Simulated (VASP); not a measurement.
A run of VASP 6.6.1:

File INCAR:

```
  PREC = Accurate
  ENCUT = 600
  EDIFF = 1E-6
  ISMEAR = -1
  SIGMA = 0.02
  LREAL = False
  LASPH = True
  NELM = 120
  ALGO = Normal
  ISIF = 2
  LWAVE = False
  LCHARG = True
  GGA = PE
  LELF = True
  LVHAR = True
  NBANDS = 60
  GGA_COMPAT = False
```

The input KPOINTS:

```
Automatic mesh
0
Gamma
  4 4 4
```

The input POSCAR:

```
ZrO2
1.0
    5.3238180129      0.0000000000      0.0000000000
    0.0000000000      5.0979133352      0.0000000000
    0.0000000000      0.0000000000      5.1278216673
Zr O
4 8
Direct
    0.9693703796      0.7342323672      0.7501274988
    0.0306296204      0.2657676328      0.2501274988
    0.4693703796      0.2657676328      0.7501274988
    0.5306296204      0.7342323672      0.2501274988
    0.6354820120      0.9349067538      0.8953207871
    0.3645179880      0.0650932462      0.3953207871
    0.1354820120      0.0650932462      0.8953207871
    0.8645179880      0.9349067538      0.3953207871
    0.7739596196      0.4653611600     -0.0014482859
    0.2260403804      0.5346388400      0.4985517141
    0.2739596196      0.5346388400     -0.0014482859
    0.7260403804      0.4653611600      0.4985517141
```

Potentials or basis: VASP PAW PBE potentials, release 64 (Zr_sv, O).

The run is started by

```bash
$ cat potpaw_PBE.64/Zr_sv/POTCAR potpaw_PBE.64/O/POTCAR > POTCAR
$ mpirun -np 1 vasp_std > vasp.out
```

Hardware: 1 thread of AMD EPYC 9755 128-Core Processor (shared host).

Problem. Estimate the wall time of this run.

Solution. Run time: 8.6 min on 1 thread of AMD EPYC 9755 128-Core Processor, with other jobs on the host, peak memory 0.34 GiB. Counts: scf iterations 16, k points 27.
